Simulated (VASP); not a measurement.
# WSeS in VASP: single point with PBEsol+D3(BJ)

Aim: the single point of WSeS with PBEsol+D3(BJ).

Program: VASP 6.6.1. These are calculated values, not measurements. Logs are shortened: lines on timing, memory, paths and dates and some standing lists are left out, and cuts for length are marked.

### 1 The cell of the first run

The cell holds a slab with vacuum, 3 atoms: a = 3.180 Å, b = 3.180 Å, c = 21.400 Å, α = 90.00°, β = 90.00°, γ = 120.00°.

### 2 Single point, PBEsol+D3(BJ)

INCAR

```
SYSTEM = WSeS
PREC     = Accurate       ! precision mode
ENCUT    = 400            ! plane-wave cutoff, eV
EDIFF    = 1E-6           ! SCF threshold, eV
ISMEAR   = 0              ! smearing method
SIGMA    = 0.04           ! smearing width, eV
LREAL    = .FALSE.        ! projectors in reciprocal space
LASPH    = .TRUE.         ! aspherical terms in the spheres
NELM     = 120            ! most SCF steps
ALGO     = Normal         ! electronic algorithm
ISIF     = 2              ! what is computed and relaxed
LWAVE    = .FALSE.        ! write WAVECAR
LCHARG   = .TRUE.         ! write CHGCAR
LDIPOL   = .TRUE.       
IDIPOL   = 3            
DIPOL    = 0.5 0.5 0.426
GGA      = PS             ! functional
IVDW     = 12             ! dispersion correction
LELF     = .TRUE.         ! ELF
LVHAR    = .TRUE.       
LVACPOTAV= .TRUE.       
NBANDS   = 20             ! bands
GGA_COMPAT= .FALSE.      
NELMDL   = -8
```

KPOINTS

```
regular mesh
0
G
  12 12 1
  0 0 0
```

POSCAR

```
WSeS
1.0
    3.1800181593      0.0000000000      0.0000000000
   -1.5900090797      2.7539765105      0.0000000000
    0.0000000000      0.0000000000     21.4000000000
S W Se
1 1 1
Direct
    0.6666666667      0.3333333333      0.3513751920
    0.3333333333      0.6666666667      0.4233785457
    0.6666666667      0.3333333333      0.5033497943
```

Potentials or basis: VASP PAW PBE potentials, release 64 (S, W_sv, Se).

Command:

```sh
$ cat potpaw_PBE.64/S/POTCAR potpaw_PBE.64/W_sv/POTCAR potpaw_PBE.64/Se/POTCAR > POTCAR
$ mpirun -np 1 vasp_std > vasp.out
```

OUTCAR:

```text
SYSTEM = WSeS
   PREC = Accurate
   ENCUT = 400
   EDIFF = 1E-6
   ISMEAR = 0
   LREAL = .FALSE.
   LASPH = .TRUE.
   NELM = 120
   ISIF = 2
   GGA = PS
   IVDW = 12
   NELMDL = -8
 IVDW          = 12

 ion  position               nearest neighbor table
   1  0.667  0.333  0.351-   2 2.40   2 2.40   2 2.40
   2  0.333  0.667  0.423-   1 2.40   1 2.40   1 2.40   3 2.51   3 2.51   3 2.51
   3  0.667  0.333  0.503-   2 2.51   2 2.51   2 2.51

  LATTYP: Found a hexagonal cell.
 ALAT       =     3.1800181593
 C/A-ratio  =     6.7295213197

  Lattice vectors:

 A1 = (   3.1800181593,   0.0000000000,   0.0000000000)
 A2 = (  -1.5900090797,   2.7539765105,   0.0000000000)
 A3 = (   0.0000000000,   0.0000000000,  21.4000000000)

Analysis of symmetry for initial positions (statically):
=====================================================================
 Subroutine PRICEL returns:
 Original cell was already a primitive cell.

 Routine SETGRP: Setting up the symmetry group for a
 hexagonal supercell.

 Subroutine GETGRP returns: Found  6 space group operations
 (whereof  6 operations were pure point group operations)
 out of a pool of 24 trial point group operations.

The static configuration has the point symmetry C_3v.

Analysis of symmetry for dynamics (positions and initial velocities):
=====================================================================
 Subroutine PRICEL returns:
 Original cell was already a primitive cell.

 Routine SETGRP: Setting up the symmetry group for a
 hexagonal supercell.

 Subroutine GETGRP returns: Found  6 space group operations
 (whereof  6 operations were pure point group operations)
 out of a pool of 24 trial point group operations.

The dynamic configuration has the point symmetry C_3v.

 Subroutine INISYM returns: Found  6 space group operations
 (whereof  6 operations are pure point group operations),
 and found     1 'primitive' translations

----------------------------------------------------------------------------------------

                                     Primitive cell

  volume of cell :     187.4147

  direct lattice vectors                    reciprocal lattice vectors
     3.180018159  0.000000000  0.000000000     0.314463613  0.181555652  0.000000000
    -1.590009080  2.753976510  0.000000000     0.000000000  0.363111303  0.000000000
     0.000000000  0.000000000 21.400000000     0.000000000  0.000000000  0.046728972

  length of vectors
     3.180018159  3.180018159 21.400000000     0.363111303  0.363111303  0.046728972

  position of ions in fractional coordinates (direct lattice)
     0.666666667  0.333333333  0.351375192
     0.333333333  0.666666667  0.423378546
     0.666666667  0.333333333  0.503349794

  ion indices of the primitive-cell ions
   primitive index   ion index
                 1           1
                 2           2
                 3           3

----------------------------------------------------------------------------------------

 KPOINTS: regular mesh

Automatic generation of k-mesh.
 Grid dimensions read from file:
 generate k-points for:   12   12    1

 Generating k-lattice:

  Cartesian coordinates                     Fractional coordinates (reciprocal lattice)
     0.026205301  0.015129638  0.000000000     0.083333333  0.000000000  0.000000000
     0.000000000  0.030259275  0.000000000     0.000000000  0.083333333  0.000000000
     0.000000000  0.000000000  0.046728972     0.000000000  0.000000000  1.000000000

  Length of vectors
     0.030259275  0.030259275  0.046728972

  Shift w.r.t. Gamma in fractional coordinates (k-lattice)
     0.000000000  0.000000000  0.000000000

 Subroutine IBZKPT returns following result:
 ===========================================

 Found     19 irreducible k-points:

 Following reciprocal coordinates:
            Coordinates               Weight
  0.000000  0.000000  0.000000      1.000000
  0.083333  0.000000  0.000000      6.000000
  0.166667  0.000000  0.000000      6.000000
  0.250000  0.000000  0.000000      6.000000
  0.333333  0.000000  0.000000      6.000000
  0.416667  0.000000  0.000000      6.000000
[... 11 lines left out ...]
  0.333333  0.250000  0.000000     12.000000
  0.333333  0.333333  0.000000      2.000000
   k-points           NKPTS =     19   k-points in BZ     NKDIM =     19   number of bands    NBANDS=     20
   number of dos      NEDOS =    301   number of ions     NIONS =      3
   total plane-waves  NPLWV =  80640
   dimension x,y,z NGX =    24 NGY =   24 NGZ =  140
   dimension x,y,z NGXF=    48 NGYF=   48 NGZF=  280
   ions per type =               1   1   1
   NGX,Y,Z   is equivalent  to a cutoff of  12.55, 12.55, 10.88 a.u.
   NGXF,Y,Z  is equivalent  to a cutoff of  25.09, 25.09, 21.75 a.u.
 SYSTEM =  WSeS
   PREC   = accura    normal or accurate (medium, high low for compatibility)
   ISTART =      0    job   : 0-new  1-cont  2-samecut
   ICHARG =      2    charge: 1-file 2-atom 10-const
   ISPIN  =      1    spin polarized calculation?
   LNONCOLLINEAR =      F non collinear calculations
   LSORBIT =      F    spin-orbit coupling
   LASPH  =      T    aspherical Exc in radial PAW
   ENCUT  =  400.0 eV  29.40 Ry    5.42 a.u.   5.19  5.19 34.90*2*pi/ulx,y,z
   NELM   =    120;   NELMIN=  2; NELMDL= -8     # of ELM steps
   EDIFF  = 0.1E-05   stopping-criterion for ELM
   LREAL  =      F    real-space projection
   EDIFFG = 0.1E-04   stopping-criterion for IOM
   NSW    =      0    number of steps for IOM
   IBRION =     -1    ionic relax: 0-MD 1-quasi-New 2-CG
   NFREE  =      0    steps in history (QN), initial steepest desc. (CG)
   ISIF   =      2    stress and relaxation
   ISYM   =      2    0-nonsym 1-usesym 2-fastsym
   POTIM  = 0.5000    time-step for ionic-motion
   TEBEG  =    0.0;   TEEND  =   0.0 temperature during run
   PSTRESS=    0.0 pullay stress
   NELECT =      26.0000    total number of electrons
   NUPDOWN=      -1.0000    fix difference up-down
   EMIN   =  10.00;   EMAX   =-10.00  energy-range for DOS
   EFERMI =   0.00;   METHOD = LEGACY
   ISMEAR =     0;   SIGMA  =   0.04  broadening in eV -4-tet -1-fermi 0-gaus
   EFERMI_NEDOS =   21; number of points for ismear=-14 and -15
   IALGO  =     38    algorithm
   IMIX   =      4    mixing-type and parameters
     AMIX     =   0.40;   BMIX     =  1.00
     AMIX_MAG =   1.60;   BMIX_MAG =  1.00
  volume/ion in A,a.u.               =      62.47       421.58
  Fermi-wavevector in a.u.,A,eV,Ry     =   0.847484  1.601512  9.772096  0.718229
  Thomas-Fermi vector in A             =   1.962997
   LORBIT       =      0    0 simple, 1 ext, 2 COOP (PROOUT), +10 PAW based schemes
   GGA     = PS    functional components
   LHFCALC =     F    Hartree Fock is set to
   AEXX    =    0.0000 exact exchange contribution
   IVDW    =    12    specifies the selected vdW correction
   LEPSILON=     F    determine dielectric tensor
   LRPA    =     F    only Hartree local field effects (RPA)
 non-spin polarized calculation
 Gauss-broadening in eV      SIGMA  =   0.04
  energy-cutoff  :      400.00
  volume of cell :      187.41
 maximum number of plane-waves:      3433
 NGX is ok and might be reduce to    24
   NGX = 11   NGY = 11   NGZ = 69

 number of electron      26.0000000 magnetization

 dipolmoment           0.000000      0.000000     -0.033040 electrons x Angstroem

 Free energy of the ion-electron system (eV)
  ---------------------------------------------------
  ext. energy  EPLUGINS =         0.00000000
  ---------------------------------------------------
  free energy    TOTEN  =       -24.20447846 eV

  energy without entropy =      -24.20447846  energy(sigma->0) =      -24.20447846

 E-fermi :  -1.5656     XC(G=0):  -3.7760

 val. band max:       -1.8815454197   @ k =   0.3333   0.3333   0.0000
 cond. band min:      -0.0843682527   @ k =   0.1667   0.1667   0.0000
 fundamental gap:      1.7971771670
 Fermi energy:        -1.5655692927

 k-point     1 :       0.0000    0.0000    0.0000
  band No.  band energies     occupation
      1     -75.7389      2.00000
      2     -40.0354      2.00000
      3     -39.8304      2.00000
      4     -39.8304      2.00000
      5     -16.9027      2.00000
      6     -15.3201      2.00000
[... 12 lines left out ...]
     19       3.4548      0.00000
     20       3.5606      0.00000

 k-point     2 :       0.0833    0.0000    0.0000
  band No.  band energies     occupation
      1     -75.7377      2.00000
      2     -40.0311      2.00000
      3     -39.8536      2.00000
      4     -39.8358      2.00000
      5     -16.7846      2.00000
      6     -15.2660      2.00000
[... 12 lines left out ...]
     19       3.6799      0.00000
     20       3.7732      0.00000

 k-point     3 :       0.1667    0.0000    0.0000
  band No.  band energies     occupation
      1     -75.7346      2.00000
      2     -40.0193      2.00000
      3     -39.9166      2.00000
      4     -39.8504      2.00000
      5     -16.4461      2.00000
      6     -15.1120      2.00000
[... 12 lines left out ...]
     19       4.0927      0.00000
     20       4.2537      0.00000

 k-point     4 :       0.2500    0.0000    0.0000
  band No.  band energies     occupation
      1     -75.7303      2.00000
      2     -40.0035      2.00000
      3     -40.0013      2.00000
      4     -39.8704      2.00000
      5     -15.9358      2.00000
      6     -14.8842      2.00000
[... 12 lines left out ...]
     19       4.6930      0.00000
     20       4.8558      0.00000

 k-point     5 :       0.3333    0.0000    0.0000
  band No.  band energies     occupation
      1     -75.7260      2.00000
      2     -40.0853      2.00000
      3     -39.9869      2.00000
      4     -39.8903      2.00000
      5     -15.3452      2.00000
      6     -14.6301      2.00000
[... 12 lines left out ...]
     19       5.0155      0.00000
     20       5.3931      0.00000

 k-point     6 :       0.4167    0.0000    0.0000
  band No.  band energies     occupation
      1     -75.7229      2.00000
      2     -40.1459      2.00000
      3     -39.9750      2.00000
      4     -39.9048      2.00000
      5     -14.8335      2.00000
      6     -14.4200      2.00000
[... 12 lines left out ...]
     19       5.2938      0.00000
     20       5.5759      0.00000

 k-point     7 :       0.5000    0.0000    0.0000
  band No.  band energies     occupation
      1     -75.7217      2.00000
      2     -40.1679      2.00000
      3     -39.9707      2.00000
      4     -39.9101      2.00000
      5     -14.6231      2.00000
      6     -14.3338      2.00000
[... 12 lines left out ...]
     19       5.5253      0.00000
     20       5.7282      0.00000
[... 162 lines left out ...]
 k-point    15 :       0.3333    0.1667    0.0000
  band No.  band energies     occupation
      1     -75.7217      2.00000
      2     -40.1257      2.00000
      3     -39.9707      2.00000
      4     -39.9538      2.00000
      5     -14.6557      2.00000
      6     -14.3223      2.00000
[... 12 lines left out ...]
     19       5.9791      0.00000
     20       6.5473      0.00000

 k-point    16 :       0.4167    0.1667    0.0000
  band No.  band energies     occupation
      1     -75.7207      2.00000
      2     -40.1403      2.00000
      3     -39.9669      2.00000
      4     -39.9631      2.00000
      5     -14.4724      2.00000
      6     -14.2391      2.00000
[... 12 lines left out ...]
     19       6.4779      0.00000
     20       7.0133      0.00000

 k-point    17 :       0.2500    0.2500    0.0000
  band No.  band energies     occupation
      1     -75.7217      2.00000
      2     -40.1057      2.00000
      3     -39.9744      2.00000
      4     -39.9707      2.00000
      5     -14.6664      2.00000
      6     -14.3184      2.00000
[... 12 lines left out ...]
     19       5.9918      0.00000
     20       6.3312      0.00000

 k-point    18 :       0.3333    0.2500    0.0000
  band No.  band energies     occupation
      1     -75.7201      2.00000
      2     -40.1097      2.00000
      3     -40.0084      2.00000
      4     -39.9647      2.00000
      5     -14.3856      2.00000
      6     -14.1810      2.00000
[... 12 lines left out ...]
     19       5.7118      0.00000
     20       7.0198      0.00000

 k-point    19 :       0.3333    0.3333    0.0000
  band No.  band energies     occupation
      1     -75.7196      2.00000
      2     -40.0828      2.00000
      3     -40.0495      2.00000
      4     -39.9626      2.00000
      5     -14.2878      2.00000
      6     -14.1212      2.00000
[... 12 lines left out ...]
     19       5.1018      0.00000
     20       7.2987      0.00000

------------------------ aborting loop because EDIFF is reached ----------------------------------------

 Edisp (eV)   -0.81880

 E8    (eV) :    -0.5617

  FORCE on cell =-STRESS in cart. coord.  units (eV):
  Direction    XX          YY          ZZ          XY          YZ          ZX
  --------------------------------------------------------------------------------------
  -------------------------------------------------------------------------------------
  Total       0.14520     0.14520     0.17618    -0.00000     0.00000    -0.00000
  in kB       1.24131     1.24131     1.50612    -0.00000     0.00000    -0.00000
  external pressure =        1.33 kB  Pullay stress =        0.00 kB

 VOLUME and BASIS-vectors are now :
 -----------------------------------------------------------------------------
  energy-cutoff  :      400.00
  volume of cell :      187.41
      direct lattice vectors                 reciprocal lattice vectors
     3.180018159  0.000000000  0.000000000     0.314463613  0.181555652  0.000000000
    -1.590009080  2.753976510  0.000000000     0.000000000  0.363111303  0.000000000
     0.000000000  0.000000000 21.400000000     0.000000000  0.000000000  0.046728972

 POSITION                                       TOTAL-FORCE (eV/Angst)
 -----------------------------------------------------------------------------------
      1.59001      0.91799      7.51943        -0.000000     -0.000000     -0.024220
     -0.00000      1.83598      9.06030        -0.000000      0.000000     -0.075769
      1.59001      0.91799     10.77169         0.000000     -0.000000      0.099989
 -----------------------------------------------------------------------------------
    total drift:                                0.000000     -0.000000     -0.000238

  FREE ENERGIE OF THE ION-ELECTRON SYSTEM (eV)
  ---------------------------------------------------
  free  energy   TOTEN  =       -25.0232809902 eV

  energy  without entropy=      -25.0232809902  energy(sigma->0) =      -25.02328099

 vacuum level on the upper side and lower side of the slab         3.196         3.879
```

It took 56 s on 1 thread of Intel Xeon 8481C, shared host; peak memory 0.29 GiB.

Results:

| Property | Result |
| --- | --- |
| Free energy | -25.0233 eV |
| Largest force | 0.100 eV/Å |
| Band gap on the k mesh | 1.80 eV (least direct gap 1.95 eV) |
| Dispersion energy per atom | -0.273 eV |

Forces in eV/Å, atoms in the order of the input:
```
S    0.000  0.000 -0.024
W    0.000  0.000 -0.076
Se   0.000  0.000  0.100
```

Caveat: the PAW data sets were made with another functional, which shifts forces and pressure a little; spin-orbit coupling is left out, which moves the levels of the heavy elements.
